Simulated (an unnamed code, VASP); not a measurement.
**Al3H: VASP beside the unnamed code**

INCAR

```
SYSTEM = Al3H
PREC     = Accurate       ! precision mode
ENCUT    = 600            ! plane-wave cutoff, eV
EDIFF    = 1E-6           ! SCF threshold, eV
ISMEAR   = 0              ! smearing method
SIGMA    = 0.1            ! smearing width, eV
LREAL    = .FALSE.        ! projectors in reciprocal space
LASPH    = .TRUE.         ! aspherical terms in the spheres
NELM     = 100            ! most SCF steps
ALGO     = Normal         ! electronic algorithm
ISIF     = 3              ! what is computed and relaxed
LWAVE    = .FALSE.        ! write WAVECAR
LCHARG   = .FALSE.        ! write CHGCAR
GGA      = PE             ! functional
IBRION   = 2              ! ionic algorithm
NSW      = 90             ! ionic steps
EDIFFG   = -0.04          ! ionic threshold
```

File KPOINTS:

```
Automatic mesh
0
G
  6 6 4
  0 0 0
```

POSCAR

```
Al3H
1.0
    5.1642167000      0.0000000000      0.0000000000
   -2.5821083500      4.4723428600      0.0000000000
    0.0000000000      0.0000000000      4.1397522800
Al H
6 2
Direct
    0.1497133800      0.2994267600      0.7500000000
    0.8502866200      0.1497133800      0.2500000000
    0.8502866200      0.7005732400      0.2500000000
    0.1497133800      0.8502866200      0.7500000000
    0.7005732400      0.8502866200      0.7500000000
    0.2994267600      0.1497133800      0.2500000000
    0.6666666700      0.3333333300      0.7500000000
    0.3333333300      0.6666666700      0.2500000000
```

Input for the unnamed code:

```yaml
crystal:
  lattice:
    - [5.1642167, 0.0, 0.0]
    - [-2.58210835, 4.47234286, 0.0]
    - [0.0, 0.0, 4.13975228]
  atoms:
    - { symbol: Al, position: [0.14971338, 0.29942676, 0.75] }
    - { symbol: Al, position: [0.85028662, 0.14971338, 0.25] }
    - { symbol: Al, position: [0.85028662, 0.70057324, 0.25] }
    - { symbol: Al, position: [0.14971338, 0.85028662, 0.75] }
    - { symbol: Al, position: [0.70057324, 0.85028662, 0.75] }
    - { symbol: Al, position: [0.29942676, 0.14971338, 0.25] }
    - { symbol: H, position: [0.66666667, 0.33333333, 0.75] }
    - { symbol: H, position: [0.33333333, 0.66666667, 0.25] }
basis:
  ecutwfc: 420
kpoints:
  mp_grid: { grid: [6, 6, 4] }
hamiltonian:
  xc: pbe
scf:
  occupations: { method: gaussian, width: 0.1 }
  lower_state_search: "off"
output:
  forces: true
  stress: true
  eigenvalues: true
relax:
  adjacent_minimum: "off"
  f_tol: 0.04
  max_steps: 70
  cell: { stress_tol: 0.4 }
```

Change from the starting cell: species swapped into the V3Sn type (P6_3/mmc, No. 194).

Alike in both runs: task relaxation of cell and atoms; functional PBE; k mesh 6 × 6 × 4; occupations gaussian, width 0.1 eV; no spin polarisation.

|  | VASP | unnamed code |
| --- | --- | --- |
| version | VASP 6.6.1 | unnamed code |
| potentials or method | VASP PAW PBE potentials, release 64 (Al, H), cutoff 600 eV | scalar-relativistic, plane waves, PAW |
| valence electrons in the cell | 20 | 20 |

```tsv
	VASP	unnamed code	unnamed code less VASP
gap on the k mesh at the Fermi level, each at its own relaxed structure (eV)	none	none	-
relaxed volume (Å³/atom)	14.73	14.68	-0.050
relaxed length of the cell vector where the two differ most in proportion (Å)	4.307	4.296	-0.0114
```

A gap of «none» marks a metal or a gap that the smearing closes.

The k mesh is coarse, so the values compare programs but aren't converged. Noted on VASP's run: the volume moved by over 15 %.

How long it took:

|  | VASP | unnamed code |
| --- | --- | --- |
| wall time | not given | 22 s |
| run on | 1 core | 1 thread |
| processor | Intel Xeon 6975P-C (Granite Rapids) | Arm Neoverse V2 |
| launch command | `mpirun -np 1 vasp_std > vasp.out` | `dft run input.yaml --threads 1 --pin off --max-ram 2560MiB --backend cpu --events-out ev --progress --plain --runs-dir out` |

Each time is that of a single run on a host shared with other jobs, which can slow it. The unnamed code's time covers its whole relaxation, of 11 steps. The unnamed code was a development build. These times show the scale of the cost.
